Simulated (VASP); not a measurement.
## Cr: single point with r2SCAN+rVV10

The system is Cr.

```xyz
1
Lattice="-1.4000 1.4000 1.4000 1.4000 -1.4000 1.4000 1.4000 1.4000 -1.4000" Properties=species:S:1:pos:R:3 pbc="T T T"
Cr    0.0000    0.0000    0.0000
```

```json
{
 "Program": "VASP 6.6.1",
 "Task": "single point",
 "Functional": "r2SCAN",
 "Dispersion": "rVV10",
 "Potentials or basis": "VASP PAW PBE potentials, release 64 (Cr_pv)",
 "Cutoff": "550 eV",
 "k mesh": "8 × 8 × 8",
 "Occupations": "gaussian, width 0.1 eV",
 "Spin": "no spin polarisation",
 "Dipole correction": "no",
 "Further INCAR settings": "ALGO = Normal; EDIFF = 1e-06; NBANDS = 12"
}
```

The pressure is 8.9 GPa and the band gap on the k mesh is zero (bands 6 and 7 overlap by 3.71 eV).

Levels at points of the mesh, in eV from the Fermi level:
```tsv
k point	band 3	band 4	band 5	band 6	band 7	band 8	band 9	band 10
(0.00, 0.00, 0.00)	-44.10	-8.44	-0.87	-0.87	-0.87	1.64	1.64	3.43
(0.50, 0.00, 0.00)	-44.11	-4.77	-2.62	1.25	1.57	2.03	3.27	3.37
(0.50, 0.50, 0.50)	-44.87	-4.58	-4.58	2.84	2.84	2.84	3.37	11.63
```

It took 40 s on 1 thread of Intel Xeon 8481C, on a shared host, peak memory 0.18 GiB.

Caveat: the k points lie up to 0.40 Å⁻¹ apart, too coarse for converged energies and pressures of a metal; the PAW data sets were made with another functional, which shifts forces and pressure a little; the run has no spin polarisation. Spin polarisation is off, so any magnetic state and its effect on volume and gap are missing.
